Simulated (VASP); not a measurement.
# CdTe (F-43m) in VASP: single point with PBE

Aim: the single point of CdTe with PBE.

All numbers are computed with VASP 6.6.1; they aren't measurements. Logs are shortened: lines on timing, memory, paths and dates and some standing lists are left out, and cuts for length are marked.

## 1. The cell of the first run

The structure is cubic, space group F-43m (No. 216). Conventional cell: a = 6.619 Å, b = 6.619 Å, c = 6.619 Å, α = 90.00°, β = 90.00°, γ = 90.00°. Within 3.8 Å of Cd (site symmetry -43m) lie 4 Te at 2.87 Å. Te (site symmetry -43m) has 4 Cd at 2.87 Å within 3.8 Å.

## 2. Single point, PBE

Contents of INCAR:

```
PREC     = Accurate       # precision mode
ENCUT    = 500            # plane-wave cutoff, eV
EDIFF    = 1E-6           # SCF threshold, eV
ISMEAR   = 0              # smearing method
SIGMA    = 0.01           # smearing width, eV
LREAL    = False          # projectors in reciprocal space
LASPH    = True           # aspherical terms in the spheres
NELM     = 120            # most SCF steps
ALGO     = Normal         # electronic algorithm
ISIF     = 2              # what is computed and relaxed
LWAVE    = False          # write WAVECAR
LCHARG   = False          # write CHGCAR
GGA      = PE             # functional
NBANDS   = 16             # bands
GGA_COMPAT= False
```

Contents of KPOINTS:

```
regular mesh
0
Gamma
  10 10 10
```

Contents of POSCAR:

```
CdTe
1.0
    0.0000000000      3.3096311561      3.3096311561
    3.3096311561      0.0000000000      3.3096311561
    3.3096311561      3.3096311561      0.0000000000
Cd Te
1 1
Direct
    0.0000000000      0.0000000000      0.0000000000
    0.7500000000      0.7500000000      0.7500000000
```

Potentials or basis: VASP PAW PBE potentials, release 64 (Cd, Te).

Run with:

```sh
$ cat potpaw_PBE.64/Cd/POTCAR potpaw_PBE.64/Te/POTCAR > POTCAR
$ mpirun -np 1 vasp_std > vasp.out
```

OUTCAR:

```text
PREC = Accurate
   ENCUT = 500
   EDIFF = 1E-6
   ISMEAR = 0
   LREAL = False
   LASPH = True
   NELM = 120
   ISIF = 2
   GGA = PE

 ion  position               nearest neighbor table
   1  0.000  0.000  0.000-   2 2.87   2 2.87   2 2.87   2 2.87
   2  0.750  0.750  0.750-   1 2.87   1 2.87   1 2.87   1 2.87

  LATTYP: Found a face centered cubic cell.
 ALAT       =     6.6192623122

  Lattice vectors:

 A1 = (   0.0000000000,   3.3096311561,   3.3096311561)
 A2 = (   3.3096311561,   0.0000000000,   3.3096311561)
 A3 = (   3.3096311561,   3.3096311561,   0.0000000000)

Analysis of symmetry for initial positions (statically):
=====================================================================
 Subroutine PRICEL returns:
 Original cell was already a primitive cell.

 Routine SETGRP: Setting up the symmetry group for a
 face centered cubic supercell.

 Subroutine GETGRP returns: Found 24 space group operations
 (whereof 24 operations were pure point group operations)
 out of a pool of 48 trial point group operations.

The static configuration has the point symmetry T_d .

Analysis of symmetry for dynamics (positions and initial velocities):
=====================================================================
 Subroutine PRICEL returns:
 Original cell was already a primitive cell.

 Routine SETGRP: Setting up the symmetry group for a
 face centered cubic supercell.

 Subroutine GETGRP returns: Found 24 space group operations
 (whereof 24 operations were pure point group operations)
 out of a pool of 48 trial point group operations.

The dynamic configuration has the point symmetry T_d .

 Subroutine INISYM returns: Found 24 space group operations
 (whereof 24 operations are pure point group operations),
 and found     1 'primitive' translations

----------------------------------------------------------------------------------------

                                     Primitive cell

  volume of cell :      72.5051

  direct lattice vectors                    reciprocal lattice vectors
     0.000000000  3.309631156  3.309631156    -0.151074236  0.151074236  0.151074236
     3.309631156  0.000000000  3.309631156     0.151074236 -0.151074236  0.151074236
     3.309631156  3.309631156  0.000000000     0.151074236  0.151074236 -0.151074236

  length of vectors
     4.680525267  4.680525267  4.680525267     0.261668253  0.261668253  0.261668253

  position of ions in fractional coordinates (direct lattice)
     0.000000000  0.000000000  0.000000000
     0.750000000  0.750000000  0.750000000

  ion indices of the primitive-cell ions
   primitive index   ion index
                 1           1
                 2           2

----------------------------------------------------------------------------------------

 KPOINTS: regular mesh

Automatic generation of k-mesh.
 Grid dimensions read from file:
 generate k-points for:   10   10   10

 Generating k-lattice:

  Cartesian coordinates                     Fractional coordinates (reciprocal lattice)
    -0.015107424  0.015107424  0.015107424     0.100000000  0.000000000  0.000000000
     0.015107424 -0.015107424  0.015107424     0.000000000  0.100000000  0.000000000
     0.015107424  0.015107424 -0.015107424     0.000000000  0.000000000  0.100000000

  Length of vectors
     0.026166825  0.026166825  0.026166825

  Shift w.r.t. Gamma in fractional coordinates (k-lattice)
     0.000000000  0.000000000  0.000000000

 Subroutine IBZKPT returns following result:
 ===========================================

 Found     47 irreducible k-points:

 Following reciprocal coordinates:
            Coordinates               Weight
  0.000000  0.000000  0.000000      1.000000
  0.100000  0.000000  0.000000      8.000000
  0.200000  0.000000  0.000000      8.000000
  0.300000  0.000000  0.000000      8.000000
  0.400000  0.000000  0.000000      8.000000
  0.500000  0.000000  0.000000      4.000000
[... 16 lines left out ...]
  0.300000  0.300000  0.000000      6.000000
  0.400000  0.300000  0.000000     24.000000
 [... further k-points ...]
   k-points           NKPTS =     47   k-points in BZ     NKDIM =     47   number of bands    NBANDS=     16
   number of dos      NEDOS =    301   number of ions     NIONS =      2
   total plane-waves  NPLWV =  46656
   dimension x,y,z NGX =    36 NGY =   36 NGZ =   36
   dimension x,y,z NGXF=    72 NGYF=   72 NGZF=   72
   ions per type =               1   1
   NGX,Y,Z   is equivalent  to a cutoff of  12.79, 12.79, 12.79 a.u.
   NGXF,Y,Z  is equivalent  to a cutoff of  25.57, 25.57, 25.57 a.u.
 SYSTEM =  unknown system
   PREC   = accura    normal or accurate (medium, high low for compatibility)
   ISTART =      0    job   : 0-new  1-cont  2-samecut
   ICHARG =      2    charge: 1-file 2-atom 10-const
   ISPIN  =      1    spin polarized calculation?
   LNONCOLLINEAR =      F non collinear calculations
   LSORBIT =      F    spin-orbit coupling
   LASPH  =      T    aspherical Exc in radial PAW
   ENCUT  =  500.0 eV  36.75 Ry    6.06 a.u.   8.53  8.53  8.53*2*pi/ulx,y,z
   NELM   =    120;   NELMIN=  2; NELMDL= -5     # of ELM steps
   EDIFF  = 0.1E-05   stopping-criterion for ELM
   LREAL  =      F    real-space projection
   EDIFFG = 0.1E-04   stopping-criterion for IOM
   NSW    =      0    number of steps for IOM
   IBRION =     -1    ionic relax: 0-MD 1-quasi-New 2-CG
   NFREE  =      0    steps in history (QN), initial steepest desc. (CG)
   ISIF   =      2    stress and relaxation
   ISYM   =      2    0-nonsym 1-usesym 2-fastsym
   POTIM  = 0.5000    time-step for ionic-motion
   TEBEG  =    0.0;   TEEND  =   0.0 temperature during run
   PSTRESS=    0.0 pullay stress
   NELECT =      18.0000    total number of electrons
   NUPDOWN=      -1.0000    fix difference up-down
   EMIN   =  10.00;   EMAX   =-10.00  energy-range for DOS
   EFERMI =   0.00;   METHOD = LEGACY
   ISMEAR =     0;   SIGMA  =   0.01  broadening in eV -4-tet -1-fermi 0-gaus
   EFERMI_NEDOS =   21; number of points for ismear=-14 and -15
   IALGO  =     38    algorithm
   IMIX   =      4    mixing-type and parameters
     AMIX     =   0.40;   BMIX     =  1.00
     AMIX_MAG =   1.60;   BMIX_MAG =  1.00
  volume/ion in A,a.u.               =      36.25       244.64
  Fermi-wavevector in a.u.,A,eV,Ry     =   1.028907  1.944352 14.403799  1.058649
  Thomas-Fermi vector in A             =   2.162927
   LORBIT       =      0    0 simple, 1 ext, 2 COOP (PROOUT), +10 PAW based schemes
   GGA     = PE    functional components
   LHFCALC =     F    Hartree Fock is set to
   AEXX    =    0.0000 exact exchange contribution
   IVDW    =     0    specifies the selected vdW correction
   LEPSILON=     F    determine dielectric tensor
   LRPA    =     F    only Hartree local field effects (RPA)
 non-spin polarized calculation
 Gauss-broadening in eV      SIGMA  =   0.01
  energy-cutoff  :      500.00
  volume of cell :       72.51
 maximum number of plane-waves:      1856
 NGX is ok and might be reduce to    36

 number of electron      18.0000006 magnetization

 Free energy of the ion-electron system (eV)
  ---------------------------------------------------
  ext. energy  EPLUGINS =         0.00000000
  ---------------------------------------------------
  free energy    TOTEN  =        -4.81279979 eV

  energy without entropy =       -4.81279979  energy(sigma->0) =       -4.81279979

 E-fermi :   1.8963     XC(G=0):  -8.3074

 val. band max:        1.7923802444   @ k =   0.0000   0.0000   0.0000
 cond. band min:       2.3742107541   @ k =   0.0000   0.0000   0.0000
 fundamental gap:      0.5818305097
 Fermi energy:         1.8962620617

 k-point     1 :       0.0000    0.0000    0.0000
  band No.  band energies     occupation
      1      -9.0393      2.00000
      2      -6.2946      2.00000
      3      -6.2946      2.00000
      4      -6.2946      2.00000
      5      -6.0781      2.00000
      6      -6.0781      2.00000
[... 8 lines left out ...]
     15      11.0387      0.00000
     16      11.0387      0.00000

 k-point     2 :       0.1000    0.0000    0.0000
  band No.  band energies     occupation
      1      -9.0066      2.00000
      2      -6.2886      2.00000
      3      -6.2886      2.00000
      4      -6.2677      2.00000
      5      -6.0786      2.00000
      6      -6.0786      2.00000
[... 8 lines left out ...]
     15      10.5308      0.00000
     16      10.5308      0.00000

 k-point     3 :       0.2000    0.0000    0.0000
  band No.  band energies     occupation
      1      -8.9209      2.00000
      2      -6.2736      2.00000
      3      -6.2736      2.00000
      4      -6.1819      2.00000
      5      -6.0788      2.00000
      6      -6.0788      2.00000
[... 8 lines left out ...]
     15      10.1677      0.00000
     16      10.1990      0.00000

 k-point     4 :       0.3000    0.0000    0.0000
  band No.  band energies     occupation
      1      -8.8154      2.00000
      2      -6.2571      2.00000
      3      -6.2571      2.00000
      4      -6.0768      2.00000
      5      -6.0768      2.00000
      6      -6.0338      2.00000
[... 8 lines left out ...]
     15      10.3891      0.00000
     16      10.3891      0.00000
[... 324 lines left out ...]
 k-point    22 :      -0.2000    0.2000    0.0000
  band No.  band energies     occupation
      1      -8.7801      2.00000
      2      -6.2491      2.00000
      3      -6.2387      2.00000
      4      -6.0860      2.00000
      5      -6.0851      2.00000
      6      -5.9808      2.00000
[... 8 lines left out ...]
     15      11.2020      0.00000
     16      11.8645      0.00000

 k-point    23 :       0.3000    0.3000    0.0000
  band No.  band energies     occupation
      1      -8.7441      2.00000
      2      -6.2098      2.00000
      3      -6.2098      2.00000
      4      -6.1434      2.00000
      5      -6.0613      2.00000
      6      -5.9654      2.00000
[... 8 lines left out ...]
     15      11.7811      0.00000
     16      13.0179      0.00000

 k-point    24 :       0.4000    0.3000    0.0000
  band No.  band energies     occupation
      1      -8.6794      2.00000
      2      -6.1993      2.00000
      3      -6.1931      2.00000
      4      -6.1370      2.00000
      5      -6.0590      2.00000
      6      -5.8425      2.00000
[... 8 lines left out ...]
     15      12.1601      0.00000
     16      13.2112      0.00000

 [... further k-points ...]

------------------------ aborting loop because EDIFF is reached ----------------------------------------

  FORCE on cell =-STRESS in cart. coord.  units (eV):
  Direction    XX          YY          ZZ          XY          YZ          ZX
  --------------------------------------------------------------------------------------
  -------------------------------------------------------------------------------------
  Total        0.0434038      0.0434038      0.0434038      0.0000000     -0.0000000      0.0000000
  in kB        0.9591124      0.9591124      0.9591124      0.0000000     -0.0000000      0.0000000
  external PRESSURE =       0.9591124 kB  Pullay stress =       0.0000000 kB

 VOLUME and BASIS-vectors are now :
 -----------------------------------------------------------------------------
  energy-cutoff  :      500.00
  volume of cell :       72.51
      direct lattice vectors                 reciprocal lattice vectors
     0.000000000  3.309631156  3.309631156    -0.151074236  0.151074236  0.151074236
     3.309631156  0.000000000  3.309631156     0.151074236 -0.151074236  0.151074236
     3.309631156  3.309631156  0.000000000     0.151074236  0.151074236 -0.151074236

 POSITION                                       TOTAL-FORCE (eV/Angst)
 -----------------------------------------------------------------------------------
      0.00000      0.00000      0.00000         0.000000      0.000000      0.000000
      4.96445      4.96445      4.96445        -0.000000     -0.000000     -0.000000
 -----------------------------------------------------------------------------------
    total drift:                                0.000000      0.000000      0.000000

  FREE ENERGIE OF THE ION-ELECTRON SYSTEM (eV)
  ---------------------------------------------------
  free  energy   TOTEN  =        -4.8127997874 eV

  energy  without entropy=       -4.8127997874  energy(sigma->0) =       -4.81279979
```

Wall time 32 s (1 thread of Intel Xeon 8481C, shared host); peak memory 0.23 GiB.

Results:

| Item | Value |
| --- | --- |
| Free energy | -4.8128 eV |
| Pressure | 0.1 GPa |
| Band gap on the k mesh | 0.58 eV |

Caveat: semilocal functionals underestimate gaps, and a narrow one can read as zero; spin-orbit coupling is left out, which moves the levels of the heavy elements.
